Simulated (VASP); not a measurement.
# ZrC (P6_3/mmc) in VASP: notebook, part 2 of 2

VASP 6.6.1. The steps go on from the part before.

### 4 Single point, PBE

This run uses another cell than the first one, of 13.48 Å³/atom.

Contents of INCAR:

```
PREC = Accurate
ENCUT = 520
EDIFF = 1E-6
ISMEAR = 0
SIGMA = 0.1
LREAL = False
LASPH = True
NELM = 100
ALGO = Normal
ISIF = 2
LWAVE = False
LCHARG = False
GGA = PE
NBANDS = 42
```

Contents of KPOINTS:

```
regular mesh
0
Gamma
  12 12 4
```

Contents of POSCAR:

```
ZrC
1.0
    3.3107816757      0.0000000000      0.0000000000
   -1.6553908379      2.8672210376      0.0000000000
    0.0000000000      0.0000000000     11.3603583781
Zr C
4 4
Direct
    0.6666666667      0.3333333333      0.8806210105
    0.3333333333      0.6666666667      0.1193789895
    0.3333333333      0.6666666667      0.3806210105
    0.6666666667      0.3333333333      0.6193789895
    0.0000000000      0.0000000000      0.0000000000
    0.0000000000      0.0000000000      0.5000000000
    0.6666666667      0.3333333333      0.2500000000
    0.3333333333      0.6666666667      0.7500000000
```

Potentials or basis: VASP PAW PBE potentials, release 64 (Zr_sv, C).

Started as:

```sh
$ cat potpaw_PBE.64/Zr_sv/POTCAR potpaw_PBE.64/C/POTCAR > POTCAR
$ mpirun -np 1 vasp_std > vasp.out
```

OUTCAR:

```text
PREC = Accurate
   ENCUT = 520
   EDIFF = 1E-6
   ISMEAR = 0
   LREAL = False
   LASPH = True
   NELM = 100
   ISIF = 2
   GGA = PE

 ion  position               nearest neighbor table
   1  0.667  0.333  0.881-   5 2.34   5 2.34   5 2.34   8 2.42   8 2.42   8 2.42   4 2.97   2 3.32
                             2 3.32   2 3.32
   2  0.333  0.667  0.119-   5 2.34   5 2.34   5 2.34   7 2.42   7 2.42   7 2.42   3 2.97   1 3.32
                             1 3.32   1 3.32
[... 1302 lines left out ...]
  -------------------------------------------------------------------------------------
  Total        0.1419492      0.1419492      0.1521236     -0.0000000      0.0000000      0.0000000
  in kB        2.1089190      2.1089190      2.2600781     -0.0000000      0.0000000      0.0000000
  external PRESSURE =       2.1593054 kB  Pullay stress =       0.0000000 kB

 VOLUME and BASIS-vectors are now :
 -----------------------------------------------------------------------------
  energy-cutoff  :      520.00
  volume of cell :      107.84
      direct lattice vectors                 reciprocal lattice vectors
     3.310781676  0.000000000  0.000000000     0.302043474  0.174384881  0.000000000
    -1.655390838  2.867221038  0.000000000     0.000000000  0.348769762  0.000000000
     0.000000000  0.000000000 11.360358378     0.000000000  0.000000000  0.088025392

 POSITION                                       TOTAL-FORCE (eV/Angst)
 -----------------------------------------------------------------------------------
      1.65539      0.95574     10.00417         0.000000     -0.000000     -0.003177
     -0.00000      1.91148      1.35619        -0.000000      0.000000      0.003177
     -0.00000      1.91148      4.32399        -0.000000      0.000000     -0.003177
      1.65539      0.95574      7.03637         0.000000     -0.000000      0.003177
      0.00000      0.00000      0.00000         0.000000     -0.000000      0.000000
      0.00000      0.00000      5.68018         0.000000     -0.000000      0.000000
      1.65539      0.95574      2.84009         0.000000     -0.000000      0.000000
     -0.00000      1.91148      8.52027        -0.000000      0.000000      0.000000
 -----------------------------------------------------------------------------------
    total drift:                               -0.000000      0.000000     -0.000000

  FREE ENERGIE OF THE ION-ELECTRON SYSTEM (eV)
  ---------------------------------------------------
  free  energy   TOTEN  =       -75.5208648922 eV

  energy  without entropy=      -75.5136622002  energy(sigma->0) =      -75.51726355
```

OSZICAR:

```text
N       E                     dE             d eps       ncg     rms          rms(c)
DAV:   1     0.581198284796E+03    0.58120E+03   -0.33905E+04  4788   0.154E+03
DAV:   2    -0.313648183482E+02   -0.61256E+03   -0.58429E+03  5478   0.435E+02
DAV:   3    -0.868476943647E+02   -0.55483E+02   -0.54112E+02  7782   0.103E+02
DAV:   4    -0.898185445529E+02   -0.29709E+01   -0.29665E+01  7072   0.223E+01
DAV:   5    -0.899520713283E+02   -0.13353E+00   -0.13351E+00  6974   0.433E+00    0.380E+01
DAV:   6    -0.760408543461E+02    0.13911E+02   -0.91472E+01  5460   0.330E+01    0.155E+01
DAV:   7    -0.755495838730E+02    0.49127E+00   -0.87360E+00  6646   0.102E+01    0.964E+00
DAV:   8    -0.755469191631E+02    0.26647E-02   -0.88277E-01  6220   0.460E+00    0.144E+00
DAV:   9    -0.755188308260E+02    0.28088E-01   -0.20796E-01  6246   0.214E+00    0.722E-01
DAV:  10    -0.755212548878E+02   -0.24241E-02   -0.31752E-02  6022   0.859E-01    0.423E-01
DAV:  11    -0.755208105651E+02    0.44432E-03   -0.50642E-03  6464   0.385E-01    0.119E-01
DAV:  12    -0.755208769210E+02   -0.66356E-04   -0.52316E-04  6134   0.115E-01    0.312E-02
DAV:  13    -0.755208672498E+02    0.96712E-05   -0.33931E-05  6136   0.346E-02    0.118E-02
DAV:  14    -0.755208650944E+02    0.21554E-05   -0.13214E-05  5694   0.165E-02    0.318E-03
DAV:  15    -0.755208648922E+02    0.20222E-06   -0.12376E-06  4024   0.576E-03
   1 F= -.75520865E+02 E0= -.75517264E+02  d E =-.720269E-02
```

stdout:

```text
POSCAR found type information on POSCAR ZrC
 POSCAR found :  2 types and       8 ions
 scaLAPACK will be used
 LDA part: xc-table for (Slater+PW92), standard interpolation
 POSCAR, INCAR and KPOINTS ok, starting setup
 FFT: planning ... GRIDC
 FFT: planning ... GRID_SOFT
 FFT: planning ... GRID
 WAVECAR not read
 entering main loop
```

Wall time 6.1 min (1 thread of Intel Xeon Platinum 8488C (Sapphire Rapids), shared host); peak memory 0.36 GiB.

What came out:

```yaml
Free_energy: -75.5209 eV
Pressure: 0.2 GPa
Largest_force: 0.003 eV/Å
Band_gap_on_the_k_mesh: zero (bands 32 and 33 overlap by 1.50 eV)
```

Forces in eV/Å, atoms in the order of the input:
```
Zr   0.000  0.000 -0.003
Zr   0.000  0.000  0.003
Zr   0.000  0.000 -0.003
Zr   0.000  0.000  0.003
C    0.000  0.000  0.000
C    0.000  0.000  0.000
C    0.000  0.000  0.000
C    0.000  0.000  0.000
```

### 5 Relaxation of cell and atoms, PBE

This run uses another cell than the first one, of 16.68 Å³/atom.

Contents of INCAR:

```
SYSTEM = ZrC
ALGO = Normal
EDIFF = 1E-6
EDIFFG = -0.04
ENCUT = 600
GGA = PE
IBRION = 2
ISIF = 3
ISMEAR = 0
LASPH = .True.
LCHARG = .False.
LREAL = .False.
LWAVE = .False.
NELM = 80
NSW = 90
PREC = Accurate
SIGMA = 0.1
```

Contents of KPOINTS:

```
k-points
0
Gamma
  6 6 2
  0 0 0
```

Contents of POSCAR:

```
ZrC
1.0
    3.4257056300      0.0000000000      0.0000000000
   -1.7128528200      2.9667481000      0.0000000000
    0.0000000000      0.0000000000     13.1282867200
Zr C
4 4
Direct
    0.6666666700      0.3333333300      0.8771510100
    0.3333333300      0.6666666700      0.1228489900
    0.3333333300      0.6666666700      0.3771510100
    0.6666666700      0.3333333300      0.6228489900
    0.0000000000      0.0000000000      0.0000000000
    0.0000000000      0.0000000000      0.5000000000
    0.6666666700      0.3333333300      0.2500000000
    0.3333333300      0.6666666700      0.7500000000
```

Started as:

```sh
$ cat potpaw_PBE.64/Zr_sv/POTCAR potpaw_PBE.64/C/POTCAR > POTCAR
$ mpirun -np 1 vasp_std > vasp.out
```

Run time: 15 min. Hardware: 1 thread of Intel Xeon Platinum 8488C (Sapphire Rapids), shared host; peak memory 0.32 GiB.

Results (log left out):

| Property | Result |
| --- | --- |
| Free energy | -75.4812 eV |
| Relaxed volume | 13.50 Å³/atom |
| Relaxed cell | a = 3.312 Å, b = 3.312 Å, c = 11.371 Å, α = 90.00°, β = 90.00°, γ = 120.00° |
| Space group after relaxing (to 0.1 Å) | P6_3/mmc (No. 194) |
| Energy gained by relaxing | 492.9 meV/atom |
| Ionic steps | 10 |
| Pressure after relaxing | 0.0 GPa |
| Largest force after relaxing | 0.009 eV/Å |
| Band gap on the k mesh | zero (bands 32 and 33 overlap by 1.47 eV) |

Forces on the atoms (eV/Å):
```
Zr   0.000  0.000 -0.009
Zr   0.000  0.000  0.009
Zr   0.000  0.000 -0.009
Zr   0.000  0.000  0.009
C    0.000  0.000  0.000
C    0.000  0.000  0.000
C    0.000  0.000  0.000
C    0.000  0.000  0.000
```

Stress tensor (GPa, compression positive):
```
-0.08  0.00  0.00
 0.00 -0.08  0.00
 0.00  0.00  0.07
```

Step by step:
| step | energy change (eV) | largest force (eV/Å) | pressure (GPa) | volume (Å³) |
| --- | --- | --- | --- | --- |
| 1 | 0.0000 | 0.7380 | -29.06 | 133.43 |
| 2 | 3.2008 | 0.5614 | 97.04 | 82.11 |
| 3 | -3.7768 | 1.0076 | -2.39 | 108.97 |
| 4 | -3.8197 | 1.0201 | 1.32 | 107.09 |
| 5 | -3.8221 | 1.0240 | 2.40 | 106.58 |
| 6 | -3.9323 | 0.3007 | -0.14 | 108.20 |
| 7 | -3.9427 | 0.0089 | 0.36 | 107.83 |
| 8 | -3.9427 | 0.0111 | 0.34 | 107.86 |
| 9 | -3.9426 | 0.0059 | -0.45 | 108.24 |
| 10 | -3.9429 | 0.0087 | -0.03 | 108.03 |

Final structure:
```
Zr C
1.0
     3.31213    0.00000    0.00000
    -1.65607    2.86839    0.00000
     0.00000    0.00000   11.37140
Zr C
4 4
Direct
  0.66667 0.33333 0.88104
  0.33333 0.66667 0.11896
  0.33333 0.66667 0.38104
  0.66667 0.33333 0.61896
  0.00000 0.00000 0.00000
  0.00000 0.00000 0.50000
  0.66667 0.33333 0.25000
  0.33333 0.66667 0.75000
```

Levels at points of the mesh, in eV from the Fermi level:
```csv
k point,band 29,band 30,band 31,band 32,band 33,band 34,band 35,band 36
"(0.00, 0.00, 0.00)",-0.78,0.04,0.96,1.38,1.38,1.68,1.68,1.76
"(0.50, 0.00, 0.00)",-1.03,-0.99,-0.95,-0.50,0.48,0.50,1.92,3.87
"(0.00, 0.00, 0.50)",0.12,0.12,0.12,0.12,1.70,1.70,1.92,1.92
"(0.50, 0.00, 0.50)",-1.06,-1.06,-0.13,-0.13,-0.09,-0.09,2.88,2.88
```

Caveat: the volume moved by over 15 % at a fixed basis, so the end points are rough.

### 6 Single point, PBE, collinear spin

Contents of INCAR:

```
SYSTEM = ZrC
PREC = Accurate ; ENCUT = 520
EDIFF = 1E-6 ; ISMEAR = 0
SIGMA = 0.1 ; LREAL = .FALSE.
LASPH = .TRUE. ; NELM = 150
ALGO = Normal ; ISIF = 2
LWAVE = .FALSE. ; LCHARG = .TRUE.
ISPIN = 2 ; MAGMOM = 1 1 1 1 0 0 0 0
LORBIT = 11 ; LMAXMIX = 4
GGA = PE ; LELF = .TRUE.
LVHAR = .TRUE. ; NBANDS = 46
```

Contents of KPOINTS:

```
regular mesh
0
G
  6 6 2
  0 0 0
```

Contents of POSCAR:

```
ZrC
1.0
    3.3127747240      0.0000000000      0.0000000000
   -1.6563873620      2.8689470680      0.0000000000
    0.0000000000      0.0000000000     11.3734166777
Zr C
4 4
Direct
    0.6666666667      0.3333333333      0.8811050424
    0.3333333333      0.6666666667      0.1188949576
    0.3333333333      0.6666666667      0.3811050424
    0.6666666667      0.3333333333      0.6188949576
    0.0000000000      0.0000000000      0.0000000000
    0.0000000000      0.0000000000      0.5000000000
    0.6666666667      0.3333333333      0.2500000000
    0.3333333333      0.6666666667      0.7500000000
```

Potentials or basis: VASP PAW PBE potentials, release 64 (Zr_sv, C).

Started as:

```sh
$ cat potpaw_PBE.64/Zr_sv/POTCAR potpaw_PBE.64/C/POTCAR > POTCAR
$ mpirun -np 1 vasp_std > vasp.out
```

Run time: 4 min. Hardware: 1 thread of Intel Xeon Platinum 8488C (Sapphire Rapids), shared host; peak memory 0.35 GiB.

Results (log left out):

* Free energy: -75.4606 eV
* Pressure: -0.1 GPa
* Largest force: 0.032 eV/Å
* Band gap on the k mesh: zero (filled and empty bands overlap)
* Net moment: 0.00 μB per cell
* Valence electrons inside the program's atomic spheres: Zr 9.81; C 2.37, 2.30 (each value once)

Forces on the atoms (eV/Å):
```
Zr   0.000  0.000 -0.032
Zr   0.000  0.000  0.032
Zr   0.000  0.000 -0.032
Zr   0.000  0.000  0.032
C    0.000  0.000  0.000
C    0.000  0.000  0.000
C    0.000  0.000  0.000
C    0.000  0.000  0.000
```

Stress tensor (GPa, compression positive):
```
-0.10  0.00  0.00
 0.00 -0.10  0.00
 0.00  0.00 -0.02
```

Levels at points of the mesh, in eV from the Fermi level:
Spin up:
| k point | band 28 | band 29 | band 30 | band 31 | band 32 | band 33 | band 34 | band 35 | band 36 | band 37 |
| --- | --- | --- | --- | --- | --- | --- | --- | --- | --- | --- |
| (0.00, 0.00, 0.00) | -0.77 | -0.77 | 0.04 | 0.96 | 1.39 | 1.39 | 1.68 | 1.68 | 1.76 | 1.76 |
| (0.50, 0.00, 0.00) | -1.68 | -1.03 | -0.99 | -0.95 | -0.50 | 0.48 | 0.50 | 1.92 | 3.87 | 4.63 |
| (0.00, 0.00, 0.50) | -0.92 | 0.13 | 0.13 | 0.13 | 0.13 | 1.70 | 1.70 | 1.92 | 1.92 | 1.92 |
| (0.50, 0.00, 0.50) | -2.22 | -1.06 | -1.06 | -0.13 | -0.13 | -0.09 | -0.09 | 2.88 | 2.88 | 4.86 |
Spin down:
| k point | band 29 | band 30 | band 31 | band 32 | band 33 | band 34 | band 35 | band 36 |
| --- | --- | --- | --- | --- | --- | --- | --- | --- |
| (0.00, 0.00, 0.00) | -0.77 | 0.04 | 0.96 | 1.39 | 1.39 | 1.68 | 1.68 | 1.76 |
| (0.50, 0.00, 0.00) | -1.03 | -0.99 | -0.95 | -0.50 | 0.48 | 0.50 | 1.92 | 3.87 |
| (0.00, 0.00, 0.50) | 0.13 | 0.13 | 0.13 | 0.13 | 1.70 | 1.70 | 1.92 | 1.92 |
| (0.50, 0.00, 0.50) | -1.06 | -1.06 | -0.13 | -0.13 | -0.09 | -0.09 | 2.88 | 2.88 |

Caveat: the k points lie up to 0.37 Å⁻¹ apart, too coarse for converged energies and pressures of a metal.

### 7 Overview

| task | spin | cell | k mesh | cutoff (eV) | gap on the mesh (eV) | pressure (GPa) | largest force (eV/Å) |
| --- | --- | --- | --- | --- | --- | --- | --- |
| single point | off | a = 3.313, b = 3.313, c = 11.373 Å, angles 90.0, 90.0, 120.0°, 8 atoms, atomic positions A | 6 × 6 × 2 | 520 | none | -0.1 | 0.03 |
| single point | off | a = 3.426, b = 3.426, c = 13.128 Å, angles 90.0, 90.0, 120.0°, 8 atoms, atomic positions B | 6 × 6 × 2 | 520 | none | -29.0 | 0.74 |
| single point | off | a = 3.311, b = 3.311, c = 11.360 Å, angles 90.0, 90.0, 120.0°, 8 atoms, atomic positions C | 12 × 12 × 4 | 520 | none | 0.2 | - |
| relaxation of cell and atoms | off | relaxed from a = 3.426, b = 3.426, c = 13.128 Å, angles 90.0, 90.0, 120.0°, 8 atoms, atomic positions B | 6 × 6 × 2 | 600 | none | 0.0 | 0.01 |
| single point | collinear | a = 3.313, b = 3.313, c = 11.373 Å, angles 90.0, 90.0, 120.0°, 8 atoms, atomic positions A | 6 × 6 × 2 | 520 | none | -0.1 | 0.03 |

Alike in all rows: level PBE; potentials or basis VASP PAW PBE potentials, release 64 (Zr_sv, C); smearing gaussian 0.1 eV.

Caveats: some runs use coarse meshes; the stress differs along the axes, from -50 to -18 GPa (at least some runs); the volume moved by over 15 % at a fixed basis, so the end points are rough (at least some runs).

Absolute energies hang on the potentials; compare differences alone.
